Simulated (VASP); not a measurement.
Write the native input for VASP 6.6.1 that does the following.

```yaml
Task: single point
Functional: r2SCAN
Potentials_or_basis: VASP PAW PBE potentials, release 64 (Ge_d)
Cutoff: 520 eV
k_mesh: 10 × 10 × 10
Occupations: gaussian, width 0.05 eV
Spin: no spin polarisation
Dipole_correction: no
Further_INCAR_settings: ALGO = Normal; EDIFF = 1e-07; NBANDS = 21
```

Crystal: Ge.

```
CELL_PARAMETERS angstrom
0.00000 2.75805 2.89949
2.75805 0.00000 2.89949
2.75805 2.75805 0.00000
ATOMIC_POSITIONS crystal
Ge 0.50000 0.50000 0.50000
Ge 0.75000 0.75000 0.75000
```

This cell differs from its parent crystal: strain -0.025 along x and y, +0.025 along z.

The input as run:

POSCAR

```
Ge
1.0
    0.0000000000      2.7580507500      2.8994892500
    2.7580507500      0.0000000000      2.8994892500
    2.7580507500      2.7580507500      0.0000000000
Ge
2
Direct
    0.5000000000      0.5000000000      0.5000000000
    0.7500000000      0.7500000000      0.7500000000
```

INCAR.step1

```
SYSTEM = Ge
  PREC = Accurate
  ENCUT = 520
  ISMEAR = 0
  SIGMA = 0.05
  LREAL = .False.
  LASPH = .True.
  NELM = 60
  NBANDS = 21
  GGA = PE
  ALGO = Normal
  EDIFF = 1E-4
  LWAVE = .True.
  LCHARG = .False.
```

INCAR.step2

```
SYSTEM = Ge
  PREC = Accurate
  ENCUT = 520
  EDIFF = 1E-7
  ISMEAR = 0
  SIGMA = 0.05
  LREAL = .False.
  LASPH = .True.
  NELM = 60
  ALGO = Normal
  ISIF = 2
  LWAVE = .False.
  LCHARG = .True.
  METAGGA = R2SCAN
  LMIXTAU = .True.
  LELF = .True.
  LVHAR = .True.
  NBANDS = 21
  ISTART = 1
```

KPOINTS

```
regular mesh
0
Gamma
  10 10 10
  0 0 0
```

Potentials or basis: VASP PAW PBE potentials, release 64 (Ge_d).

Run with:

```console
$ cat potpaw_PBE.64/Ge_d/POTCAR > POTCAR
$ cp INCAR.step1 INCAR
$ mpirun -np 1 vasp_std > vasp.out
$ cp INCAR.step2 INCAR
$ mpirun -np 1 vasp_std > vasp.out
```

It gave:

- Pressure: 2.8 GPa
- Band gap on the k mesh: 0.33 eV (least direct gap 0.48 eV)

Caveat: the cell differs from its parent crystal (strain -0.025 along x and y, +0.025 along z); the PAW data sets were made with another functional, which shifts forces and pressure a little.

Run time: 10 min on 1 thread of Intel(R) Xeon(R) Platinum 8259CL CPU @ 2.50GHz (Skylake/Cascade Lake) (shared host), peak memory 0.21 GiB.
